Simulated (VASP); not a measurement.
# NaF (Fm-3m) in VASP: single point with LDA

Aim: the single point of NaF with LDA.

Program: VASP 6.6.1. These are calculated values, not measurements. Logs are shortened: lines on timing, memory, paths and dates and some standing lists are left out, and cuts for length are marked.

**1. The cell of the first run**

It takes space group Fm-3m (No. 225, cubic). The conventional cell has a = 4.647 Å, b = 4.647 Å, c = 4.647 Å, α = 90.00°, β = 90.00°, γ = 90.00°. Na (site symmetry m-3m) has 6 F at 2.32 Å within 3.1 Å. F (site symmetry m-3m) has 6 Na at 2.32 Å within 3.1 Å.

**2. Single point, LDA**

INCAR

```
SYSTEM = NaF
ALGO = Normal
EDIFF = 1E-6
ENCUT = 600
GGA_COMPAT = .False.
ISIF = 2
ISMEAR = 0
LASPH = .True.
LCHARG = .False.
LREAL = .False.
LWAVE = .False.
NBANDS = 14
NELM = 120
PREC = Accurate
SIGMA = 0.05
```

KPOINTS

```
k-points
0
Gamma
  10 10 10
  0 0 0
```

POSCAR

```
NaF
1.0
    0.0000000000      2.3233000000      2.3233000000
    2.3233000000      0.0000000000      2.3233000000
    2.3233000000      2.3233000000      0.0000000000
Na F
1 1
Direct
    0.0000000000      0.0000000000      0.0000000000
    0.5000000000      0.5000000000      0.5000000000
```

Potentials or basis: VASP PAW LDA potentials, release 64 (Na_pv, F).

Run with:

```bash
cat potpaw_LDA.64/Na_pv/POTCAR potpaw_LDA.64/F/POTCAR > POTCAR
mpirun -np 1 vasp_std > vasp.out
```

OUTCAR:

```text
SYSTEM = NaF
   EDIFF = 1E-6
   ENCUT = 600
   ISIF = 2
   ISMEAR = 0
   LASPH = .True.
   LREAL = .False.
   NELM = 120
   PREC = Accurate

 ion  position               nearest neighbor table
   1  0.000  0.000  0.000-   2 2.32   2 2.32   2 2.32   2 2.32   2 2.32   2 2.32
   2  0.500  0.500  0.500-   1 2.32   1 2.32   1 2.32   1 2.32   1 2.32   1 2.32

  LATTYP: Found a face centered cubic cell.
 ALAT       =     4.6466000000

  Lattice vectors:

 A1 = (   0.0000000000,   2.3233000000,   2.3233000000)
 A2 = (   2.3233000000,   0.0000000000,   2.3233000000)
 A3 = (   2.3233000000,   2.3233000000,   0.0000000000)

Analysis of symmetry for initial positions (statically):
=====================================================================
 Subroutine PRICEL returns:
 Original cell was already a primitive cell.

 Routine SETGRP: Setting up the symmetry group for a
 face centered cubic supercell.

 Subroutine GETGRP returns: Found 48 space group operations
 (whereof 48 operations were pure point group operations)
 out of a pool of 48 trial point group operations.

The static configuration has the point symmetry O_h .

Analysis of symmetry for dynamics (positions and initial velocities):
=====================================================================
 Subroutine PRICEL returns:
 Original cell was already a primitive cell.

 Routine SETGRP: Setting up the symmetry group for a
 face centered cubic supercell.

 Subroutine GETGRP returns: Found 48 space group operations
 (whereof 48 operations were pure point group operations)
 out of a pool of 48 trial point group operations.

The dynamic configuration has the point symmetry O_h .

 Subroutine INISYM returns: Found 48 space group operations
 (whereof 48 operations are pure point group operations),
 and found     1 'primitive' translations

----------------------------------------------------------------------------------------

                                     Primitive cell

  volume of cell :      25.0811

  direct lattice vectors                    reciprocal lattice vectors
     0.000000000  2.323300000  2.323300000    -0.215211122  0.215211122  0.215211122
     2.323300000  0.000000000  2.323300000     0.215211122 -0.215211122  0.215211122
     2.323300000  2.323300000  0.000000000     0.215211122  0.215211122 -0.215211122

  length of vectors
     3.285642369  3.285642369  3.285642369     0.372756598  0.372756598  0.372756598

  position of ions in fractional coordinates (direct lattice)
     0.000000000  0.000000000  0.000000000
     0.500000000  0.500000000  0.500000000

  ion indices of the primitive-cell ions
   primitive index   ion index
                 1           1
                 2           2

----------------------------------------------------------------------------------------

 KPOINTS: k-points

Automatic generation of k-mesh.
 Grid dimensions read from file:
 generate k-points for:   10   10   10

 Generating k-lattice:

  Cartesian coordinates                     Fractional coordinates (reciprocal lattice)
    -0.021521112  0.021521112  0.021521112     0.100000000  0.000000000  0.000000000
     0.021521112 -0.021521112  0.021521112     0.000000000  0.100000000  0.000000000
     0.021521112  0.021521112 -0.021521112     0.000000000  0.000000000  0.100000000

  Length of vectors
     0.037275660  0.037275660  0.037275660

  Shift w.r.t. Gamma in fractional coordinates (k-lattice)
     0.000000000  0.000000000  0.000000000

 Subroutine IBZKPT returns following result:
 ===========================================

 Found     47 irreducible k-points:

 Following reciprocal coordinates:
            Coordinates               Weight
  0.000000  0.000000  0.000000      1.000000
  0.100000  0.000000  0.000000      8.000000
  0.200000  0.000000  0.000000      8.000000
  0.300000  0.000000  0.000000      8.000000
  0.400000  0.000000  0.000000      8.000000
  0.500000  0.000000  0.000000      4.000000
[... 16 lines left out ...]
  0.300000  0.300000  0.000000      6.000000
  0.400000  0.300000  0.000000     24.000000
 [... further k-points ...]
   k-points           NKPTS =     47   k-points in BZ     NKDIM =     47   number of bands    NBANDS=     14
   number of dos      NEDOS =    301   number of ions     NIONS =      2
   total plane-waves  NPLWV =  21952
   dimension x,y,z NGX =    28 NGY =   28 NGZ =   28
   dimension x,y,z NGXF=    56 NGYF=   56 NGZF=   56
   ions per type =               1   1
   NGX,Y,Z   is equivalent  to a cutoff of  14.17, 14.17, 14.17 a.u.
   NGXF,Y,Z  is equivalent  to a cutoff of  28.33, 28.33, 28.33 a.u.
 SYSTEM =  NaF
   PREC   = accura    normal or accurate (medium, high low for compatibility)
   ISTART =      0    job   : 0-new  1-cont  2-samecut
   ICHARG =      2    charge: 1-file 2-atom 10-const
   ISPIN  =      1    spin polarized calculation?
   LNONCOLLINEAR =      F non collinear calculations
   LSORBIT =      F    spin-orbit coupling
   LASPH  =      T    aspherical Exc in radial PAW
   ENCUT  =  600.0 eV  44.10 Ry    6.64 a.u.   6.56  6.56  6.56*2*pi/ulx,y,z
   NELM   =    120;   NELMIN=  2; NELMDL= -5     # of ELM steps
   EDIFF  = 0.1E-05   stopping-criterion for ELM
   LREAL  =      F    real-space projection
   EDIFFG = 0.1E-04   stopping-criterion for IOM
   NSW    =      0    number of steps for IOM
   IBRION =     -1    ionic relax: 0-MD 1-quasi-New 2-CG
   NFREE  =      0    steps in history (QN), initial steepest desc. (CG)
   ISIF   =      2    stress and relaxation
   ISYM   =      2    0-nonsym 1-usesym 2-fastsym
   POTIM  = 0.5000    time-step for ionic-motion
   TEBEG  =    0.0;   TEEND  =   0.0 temperature during run
   PSTRESS=    0.0 pullay stress
   NELECT =      14.0000    total number of electrons
   NUPDOWN=      -1.0000    fix difference up-down
   EMIN   =  10.00;   EMAX   =-10.00  energy-range for DOS
   EFERMI =   0.00;   METHOD = LEGACY
   ISMEAR =     0;   SIGMA  =   0.05  broadening in eV -4-tet -1-fermi 0-gaus
   EFERMI_NEDOS =   21; number of points for ismear=-14 and -15
   IALGO  =     38    algorithm
   IMIX   =      4    mixing-type and parameters
     AMIX     =   0.40;   BMIX     =  1.00
     AMIX_MAG =   1.60;   BMIX_MAG =  1.00
  volume/ion in A,a.u.               =      12.54        84.63
  Fermi-wavevector in a.u.,A,eV,Ry     =   1.347935  2.547227 24.720809  1.816928
  Thomas-Fermi vector in A             =   2.475645
   LORBIT       =      0    0 simple, 1 ext, 2 COOP (PROOUT), +10 PAW based schemes
   GGA     = CA    functional components
   LHFCALC =     F    Hartree Fock is set to
   AEXX    =    0.0000 exact exchange contribution
   IVDW    =     0    specifies the selected vdW correction
   LEPSILON=     F    determine dielectric tensor
   LRPA    =     F    only Hartree local field effects (RPA)
 non-spin polarized calculation
 Gauss-broadening in eV      SIGMA  =   0.05
  energy-cutoff  :      600.00
  volume of cell :       25.08
 maximum number of plane-waves:       869
 NGX is ok and might be reduce to    28

 number of electron      13.9999997 magnetization

 Free energy of the ion-electron system (eV)
  ---------------------------------------------------
  ext. energy  EPLUGINS =         0.00000000
  ---------------------------------------------------
  free energy    TOTEN  =        -9.30164824 eV

  energy without entropy =       -9.30164824  energy(sigma->0) =       -9.30164824

 E-fermi :  -2.2315     XC(G=0):  -9.9030

 val. band max:       -2.5498151199   @ k =   0.0000   0.0000   0.0000
 cond. band min:       3.3650332417   @ k =   0.0000   0.0000   0.0000
 fundamental gap:      5.9148483616
 Fermi energy:        -2.2315294203

 k-point     1 :       0.0000    0.0000    0.0000
  band No.  band energies     occupation
      1     -21.3317      2.00000
      2     -21.3317      2.00000
      3     -21.3317      2.00000
      4     -21.2960      2.00000
      5      -2.5498      2.00000
      6      -2.5498      2.00000
      7      -2.5498      2.00000
      8       3.3650      0.00000
      9      15.9314      0.00000
     10      15.9314      0.00000
     11      15.9314      0.00000
     12      18.7250      0.00000
     13      20.9449      0.00000
     14      20.9449      0.00000

 k-point     2 :       0.1000    0.0000    0.0000
  band No.  band energies     occupation
      1     -21.5677      2.00000
      2     -21.3330      2.00000
      3     -21.3330      2.00000
      4     -21.0458      2.00000
      5      -2.7567      2.00000
      6      -2.5753      2.00000
      7      -2.5753      2.00000
      8       3.7272      0.00000
      9      14.6444      0.00000
     10      16.0850      0.00000
     11      16.0850      0.00000
     12      20.1563      0.00000
     13      20.5238      0.00000
     14      20.5238      0.00000

 k-point     3 :       0.2000    0.0000    0.0000
  band No.  band energies     occupation
      1     -21.7846      2.00000
      2     -21.3361      2.00000
      3     -21.3361      2.00000
      4     -20.7913      2.00000
      5      -3.2276      2.00000
      6      -2.6413      2.00000
      7      -2.6413      2.00000
      8       4.6507      0.00000
      9      12.8910      0.00000
     10      16.4691      0.00000
     11      16.4691      0.00000
     12      19.8905      0.00000
     13      19.8905      0.00000
     14      21.2791      0.00000
[... 324 lines left out ...]
 k-point    23 :       0.3000    0.3000    0.0000
  band No.  band energies     occupation
      1     -21.7467      2.00000
      2     -21.3676      2.00000
      3     -21.3676      2.00000
      4     -20.7661      2.00000
      5      -3.6519      2.00000
      6      -2.8319      2.00000
      7      -2.8319      2.00000
      8       6.6196      0.00000
      9      11.3546      0.00000
     10      14.8048      0.00000
     11      16.4354      0.00000
     12      16.4354      0.00000
     13      22.5842      0.00000
     14      23.1955      0.00000

 k-point    24 :       0.4000    0.3000    0.0000
  band No.  band energies     occupation
      1     -21.7296      2.00000
      2     -21.3811      2.00000
      3     -21.3731      2.00000
      4     -20.7648      2.00000
      5      -3.7655      2.00000
      6      -2.9433      2.00000
      7      -2.8850      2.00000
      8       7.6093      0.00000
      9      10.8118      0.00000
     10      13.6854      0.00000
     11      16.5275      0.00000
     12      16.5558      0.00000
     13      22.3557      0.00000
     14      23.5616      0.00000

 [... further k-points ...]

------------------------ aborting loop because EDIFF is reached ----------------------------------------

  FORCE on cell =-STRESS in cart. coord.  units (eV):
  Direction    XX          YY          ZZ          XY          YZ          ZX
  --------------------------------------------------------------------------------------
  -------------------------------------------------------------------------------------
  Total       -0.7585037     -0.7585037     -0.7585037     -0.0000000      0.0000000      0.0000000
  in kB      -48.4531970    -48.4531970    -48.4531970     -0.0000000      0.0000000      0.0000000
  external PRESSURE =     -48.4531970 kB  Pullay stress =       0.0000000 kB

 VOLUME and BASIS-vectors are now :
 -----------------------------------------------------------------------------
  energy-cutoff  :      600.00
  volume of cell :       25.08
      direct lattice vectors                 reciprocal lattice vectors
     0.000000000  2.323300000  2.323300000    -0.215211122  0.215211122  0.215211122
     2.323300000  0.000000000  2.323300000     0.215211122 -0.215211122  0.215211122
     2.323300000  2.323300000  0.000000000     0.215211122  0.215211122 -0.215211122

 POSITION                                       TOTAL-FORCE (eV/Angst)
 -----------------------------------------------------------------------------------
      0.00000      0.00000      0.00000        -0.000000     -0.000000     -0.000000
      2.32330      2.32330      2.32330         0.000000      0.000000      0.000000
 -----------------------------------------------------------------------------------
    total drift:                                0.000000      0.000000      0.000000

  FREE ENERGIE OF THE ION-ELECTRON SYSTEM (eV)
  ---------------------------------------------------
  free  energy   TOTEN  =        -9.3016482416 eV

  energy  without entropy=       -9.3016482416  energy(sigma->0) =       -9.30164824
```

Wall time 18 s (1 thread of Intel Xeon 8481C, shared host); peak memory 0.14 GiB.

What came out:

```yaml
Free_energy: -9.3016 eV
Pressure: -4.8 GPa
Band_gap_on_the_k_mesh: 5.91 eV
```

Caveat: the cell stands under tension.
